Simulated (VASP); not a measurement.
Here is a VASP 6.6.1 calculation.

The input INCAR:

```
ALGO = Normal
EDIFF = 1E-7
ENCUT = 520
GGA = PS
ISIF = 2
ISMEAR = 0
LASPH = True
LCHARG = False
LREAL = False
LWAVE = False
NBANDS = 23
NELM = 100
PREC = Accurate
SIGMA = 0.05
```

The input KPOINTS:

```
k-points
0
Gamma
  10 10 10
```

The input POSCAR:

```
ThB
1.0
    1.8300576124     -6.6305278989      0.0000000000
    1.8300576124      6.6305278989      0.0000000000
    0.0000000000      0.0000000000      3.2312909174
Th B
2 2
Direct
    0.8762274859      0.1237725141      0.2500000000
    0.1237725141      0.8762274859      0.7500000000
    0.5263251783      0.4736748217      0.2500000000
    0.4736748217      0.5263251783      0.7500000000
```

Potentials or basis: VASP PAW PBE potentials, release 64 (Th, B).

Run with:

```console
$ cat potpaw_PBE.64/Th/POTCAR potpaw_PBE.64/B/POTCAR > POTCAR
$ mpirun -np 1 vasp_std > vasp.out
```

Question: What does it give for the largest force?

Answer: 0.031 eV/Å.

Question: Estimate the pressure.

Answer: 0.4 GPa.

Forces in eV/Å, atoms in the order of the input:
```
Th   0.000  0.031  0.000
Th   0.000 -0.031  0.000
B    0.000 -0.007  0.000
B    0.000  0.007  0.000
```

Caveat: the PAW data sets were made with another functional, which shifts forces and pressure a little.

Run time: the PBEsol single point behind this (4 atoms in its input) needed 11 min on one MPI rank of Intel Xeon Platinum 8488C (Sapphire Rapids). The host was shared, so the time is rough.
